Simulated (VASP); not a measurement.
# InSe (R3m) in VASP: single point with PBE

Aim: the single point of InSe with PBE.

All numbers are computed with VASP 6.6.1; they aren't measurements. Logs are shortened: lines on timing, memory, paths and dates and some standing lists are left out, and cuts for length are marked.

### Step 1. The cell of the first run

It takes space group R3m (No. 160, trigonal). The conventional cell has a = 4.010 Å, b = 4.010 Å, c = 24.832 Å, α = 90.00°, β = 90.00°, γ = 120.00°. In (site symmetry 3m) has 3 Se at 2.65 Å and 1 In at 2.78 Å within 3.5 Å. In (site symmetry 3m) has 3 Se at 2.65 Å and 1 In at 2.78 Å within 3.5 Å. Se (site symmetry 3m) has 3 In at 2.65 Å within 3.5 Å. Within 3.5 Å of Se (site symmetry 3m) lie 3 In at 2.65 Å.

### Step 2. Single point, PBE, non-collinear spin, zero start, spin-orbit coupling

Contents of INCAR:

```
PREC = Accurate ; ENCUT = 520
EDIFF = 1E-6 ; ISMEAR = 0
SIGMA = 0.05 ; LREAL = F
LASPH = T ; NELM = 150
ALGO = Normal ; ISIF = 2
LWAVE = F ; LCHARG = T
LNONCOLLINEAR = T ; MAGMOM = 0 0 0 0 0 0 0 0 0 0 0 0
LORBIT = 11 ; LSORBIT = T
GGA_COMPAT = F ; LORBMOM = T
GGA = PE ; LVHAR = T
NBANDS = 52 ; KPAR = 4
```

Contents of KPOINTS:

```
regular mesh
0
Gamma
  8 8 8
```

Contents of POSCAR:

```
InSe
1.0
    2.0047584411      1.1574478256      8.2772320996
   -2.0047584411      1.1574478256      8.2772320996
    0.0000000000     -2.3148956512      8.2772320996
In Se
2 2
Direct
    0.0000420121      0.0000420121      0.0000420121
    0.1121775401      0.1121775401      0.1121775401
    0.6146102670      0.6146102670      0.6146102670
    0.8308701808      0.8308701808      0.8308701808
```

Potentials or basis: VASP PAW PBE potentials, release 64 (In_d, Se).

Launch:

```console
> cat potpaw_PBE.64/In_d/POTCAR potpaw_PBE.64/Se/POTCAR > POTCAR
> mpirun -np 4 vasp_ncl > vasp.out
```

OUTCAR:

```text
PREC = Accurate
   ENCUT = 520
   EDIFF = 1E-6
   ISMEAR = 0
   LREAL = F
   LASPH = T
   NELM = 150
   ISIF = 2
   LNONCOLLINEAR = T
   LORBIT = 11
   LSORBIT = T
   GGA = PE

 ion  position               nearest neighbor table
   1  0.000  0.000  0.000-   3 2.65   3 2.65   3 2.65   2 2.78
   2  0.112  0.112  0.112-   4 2.65   4 2.65   4 2.65   1 2.78
   3  0.615  0.615  0.615-   1 2.65   1 2.65   1 2.65
   4  0.831  0.831  0.831-   2 2.65   2 2.65   2 2.65

  LATTYP: Found a trigonal (rhomboedric) cell.
 ALAT       =     8.5948422386
 COS(alpha) =     0.8911876278

  Lattice vectors:

 A1 = (   2.0047584411,   1.1574478256,   8.2772320996)
 A2 = (  -2.0047584411,   1.1574478256,   8.2772320996)
 A3 = (   0.0000000000,  -2.3148956512,   8.2772320996)

Analysis of symmetry for initial positions (statically):
=====================================================================
 Subroutine PRICEL returns:
 Original cell was already a primitive cell.

 Routine SETGRP: Setting up the symmetry group for a
 trigonal (rhombohedral) supercell.

 Subroutine GETGRP returns: Found  6 space group operations
 (whereof  6 operations were pure point group operations)
 out of a pool of 12 trial point group operations.

The static configuration has the point symmetry C_3v.

Analysis of symmetry for dynamics (positions and initial velocities):
=====================================================================
 Subroutine PRICEL returns:
 Original cell was already a primitive cell.

 Routine SETGRP: Setting up the symmetry group for a
 trigonal (rhombohedral) supercell.

 Subroutine GETGRP returns: Found  6 space group operations
 (whereof  6 operations were pure point group operations)
 out of a pool of 12 trial point group operations.

The dynamic configuration has the point symmetry C_3v.

Analysis of structural, dynamic, and magnetic symmetry:
=====================================================================
 Subroutine PRICEL returns:
 Original cell was already a primitive cell.

 Routine SETGRP: Setting up the symmetry group for a
 trigonal (rhombohedral) supercell.

 Subroutine GETGRP returns: Found  6 space group operations
 (whereof  6 operations were pure point group operations)
 out of a pool of 12 trial point group operations.

The overall configuration has the point symmetry C_3v.

 Subroutine INISYM returns: Found  6 space group operations
 (whereof  6 operations are pure point group operations),
 and found     1 'primitive' translations

----------------------------------------------------------------------------------------

                                     Primitive cell

  volume of cell :     115.2391

  direct lattice vectors                    reciprocal lattice vectors
     2.004758441  1.157447826  8.277232100     0.249406607  0.143994972  0.040271111
    -2.004758441  1.157447826  8.277232100    -0.249406607  0.143994972  0.040271111
     0.000000000 -2.314895651  8.277232100     0.000000000 -0.287989943  0.040271111

  length of vectors
     8.594842239  8.594842239  8.594842239     0.290791970  0.290791970  0.290791970

  position of ions in fractional coordinates (direct lattice)
     0.000042012  0.000042012  0.000042012
     0.112177540  0.112177540  0.112177540
     0.614610267  0.614610267  0.614610267
     0.830870181  0.830870181  0.830870181

  ion indices of the primitive-cell ions
   primitive index   ion index
                 1           1
                 2           2
                 3           3
                 4           4

----------------------------------------------------------------------------------------

 KPOINTS: regular mesh

Automatic generation of k-mesh.
 Grid dimensions read from file:
 generate k-points for:    8    8    8

 Generating k-lattice:
[... 108 lines left out ...]
  ---------------------------------------------------
  ext. energy  EPLUGINS =         0.00000000
  ---------------------------------------------------
  free energy    TOTEN  =       -14.24059812 eV

  energy without entropy =      -14.24059812  energy(sigma->0) =      -14.24059812

 E-fermi :   4.4781     XC(G=0):  -8.9969

 val. band max:        4.3083471890   @ k =   0.5000   0.5000   0.5000
 cond. band min:       4.6479084028   @ k =   0.5000   0.5000   0.5000
 fundamental gap:      0.3395612138
 Fermi energy:         4.4780874227

 k-point     1 :       0.0000    0.0000    0.0000
  band No.  band energies     occupation
      1     -10.8603      1.00000
      2     -10.8603      1.00000
      3     -10.8049      1.00000
      4     -10.8049      1.00000
      5     -10.7895      1.00000
      6     -10.7895      1.00000
[... 1261 lines left out ...]
     49      10.1952      0.00000
     50      10.2972      0.00000

 [... further k-points ...]

 [bands above 50 left out]

------------------------ aborting loop because EDIFF is reached ----------------------------------------

  FORCE on cell =-STRESS in cart. coord.  units (eV):
  Direction    XX          YY          ZZ          XY          YZ          ZX
  --------------------------------------------------------------------------------------
  -------------------------------------------------------------------------------------
  Total        1.8210536      1.8210536      1.6772624      0.0000000     -0.0000000      0.0000000
  in kB       25.3182361     25.3182361     23.3190978      0.0000000     -0.0000000      0.0000000
  external PRESSURE =      24.6518567 kB  Pullay stress =       0.0000000 kB

 VOLUME and BASIS-vectors are now :
 -----------------------------------------------------------------------------
  energy-cutoff  :      520.00
  volume of cell :      115.24
      direct lattice vectors                 reciprocal lattice vectors
     2.004758441  1.157447826  8.277232100     0.249406607  0.143994972  0.040271111
    -2.004758441  1.157447826  8.277232100    -0.249406607  0.143994972  0.040271111
     0.000000000 -2.314895651  8.277232100     0.000000000 -0.287989943  0.040271111

 POSITION                                       TOTAL-FORCE (eV/Angst)
 -----------------------------------------------------------------------------------
      0.00000      0.00000      0.00104         0.000000     -0.000000      0.021915
      0.00000      0.00000      2.78556         0.000000      0.000000     -0.021349
      0.00000      0.00000     15.26182         0.000000      0.000000     -0.017899
      0.00000      0.00000     20.63192         0.000000      0.000000      0.017333
 -----------------------------------------------------------------------------------
    total drift:                               -0.000000      0.000000      0.000334

  FREE ENERGIE OF THE ION-ELECTRON SYSTEM (eV)
  ---------------------------------------------------
  free  energy   TOTEN  =       -14.2405981206 eV

  energy  without entropy=      -14.2405981195  energy(sigma->0) =      -14.24059812

 orbital moment (x)

 # of ion     p       d       tot
 ----------------------------------------
  1         0.000  -0.000  -0.000
  2        -0.000   0.000   0.000
  3        -0.000  -0.000  -0.000
  4        -0.000  -0.000  -0.000
 ----------------------------------------
           -0.000  -0.000  -0.000

 orbital moment (y)

 # of ion     p       d       tot
 ----------------------------------------
  1         0.000   0.000   0.000
  2        -0.000  -0.000  -0.000
  3         0.000  -0.000  -0.000
  4         0.000  -0.000  -0.000
 ----------------------------------------
            0.000  -0.000  -0.000

 orbital moment (z)

 # of ion     p       d       tot
 ----------------------------------------
  1         0.000   0.000   0.000
  2         0.000   0.000   0.000
  3         0.000   0.000   0.000
  4         0.000   0.000   0.000
 ----------------------------------------
            0.000   0.000   0.000

 Spin-Orbit-Coupling matrix elements

 Ion:    1  E_soc:     -0.0705810
 l=   1
     0.0000000    -0.0055241    -0.0050001
    -0.0055241     0.0000000    -0.0055241
    -0.0050001    -0.0055241     0.0000000
 l=   2
     0.0000000    -0.0012715     0.0000000    -0.0012715    -0.0051292
    -0.0012715     0.0000000    -0.0038897    -0.0012478    -0.0012715
     0.0000000    -0.0038897     0.0000000    -0.0038897     0.0000000
    -0.0012715    -0.0012478    -0.0038897     0.0000000    -0.0012715
    -0.0051292    -0.0012715     0.0000000    -0.0012715     0.0000000
 l=   3
     0.0000000     0.0000000     0.0000000     0.0000000     0.0000000     0.0000000     0.0000000
     0.0000000     0.0000000     0.0000000     0.0000000     0.0000000     0.0000000     0.0000000
     0.0000000     0.0000000     0.0000000     0.0000000     0.0000000     0.0000000     0.0000000
     0.0000000     0.0000000     0.0000000     0.0000000     0.0000000     0.0000000     0.0000000
[... 49 lines left out ...]
 l=   2
     0.0000000     0.0000000     0.0000000     0.0000000    -0.0000018
     0.0000000     0.0000000     0.0000008     0.0000034     0.0000000
     0.0000000     0.0000008     0.0000000     0.0000008     0.0000000
     0.0000000     0.0000034     0.0000008     0.0000000     0.0000000
    -0.0000018     0.0000000     0.0000000     0.0000000     0.0000000
 l=   3
     0.0000000     0.0000000     0.0000000     0.0000000     0.0000000     0.0000000     0.0000000
     0.0000000     0.0000000     0.0000000     0.0000000     0.0000000     0.0000000     0.0000000
     0.0000000     0.0000000     0.0000000     0.0000000     0.0000000     0.0000000     0.0000000
     0.0000000     0.0000000     0.0000000     0.0000000     0.0000000     0.0000000     0.0000000
     0.0000000     0.0000000     0.0000000     0.0000000     0.0000000     0.0000000     0.0000000
     0.0000000     0.0000000     0.0000000     0.0000000     0.0000000     0.0000000     0.0000000
     0.0000000     0.0000000     0.0000000     0.0000000     0.0000000     0.0000000     0.0000000

 total charge

# of ion       s       p       d       tot
------------------------------------------
    1        0.860   0.666   9.884  11.409
    2        0.860   0.668   9.883  11.411
    3        1.475   2.333   0.023   3.831
    4        1.475   2.334   0.024   3.832
--------------------------------------------------
tot          4.669   6.001  19.814  30.484

 magnetization (x)

# of ion       s       p       d       tot
------------------------------------------
    1        0.000   0.000  -0.000  -0.000
    2        0.000   0.000  -0.000   0.000
    3        0.000   0.000  -0.000  -0.000
    4        0.000   0.000  -0.000   0.000
--------------------------------------------------
tot          0.000   0.000  -0.000   0.000

 magnetization (y)

# of ion       s       p       d       tot
------------------------------------------
    1        0.000   0.000   0.000   0.000
    2       -0.000   0.000   0.000  -0.000
    3       -0.000  -0.000   0.000  -0.000
    4        0.000   0.000   0.000   0.000
--------------------------------------------------
tot         -0.000  -0.000   0.000  -0.000

 magnetization (z)

# of ion       s       p       d       tot
------------------------------------------
    1        0.000   0.000   0.000   0.000
    2        0.000   0.000   0.000   0.000
    3        0.000   0.000   0.000   0.000
    4        0.000   0.000   0.000   0.000
--------------------------------------------------
tot          0.000   0.000   0.000   0.000
```

Wall time 53 min (4 MPI ranks of Oxide Virtual Turin-like, shared host); peak memory 2.3 GiB.

What came out:

| Property | Result |
| --- | --- |
| Free energy | -14.2406 eV |
| Pressure | 2.5 GPa |
| Largest force | 0.022 eV/Å |
| Net moment | 0.00 μB per cell |
| Valence electrons inside the program's atomic spheres | In 11.41; Se 3.83 |

Forces on the atoms (eV/Å):
```
In   0.000  0.000  0.022
In   0.000  0.000 -0.021
Se   0.000  0.000 -0.018
Se   0.000  0.000  0.017
```

Moments on the atoms (μB; x, y, z):
```
In  0.00 0.00 0.00
In  0.00 0.00 0.00
Se  0.00 0.00 0.00
Se  0.00 0.00 0.00
```
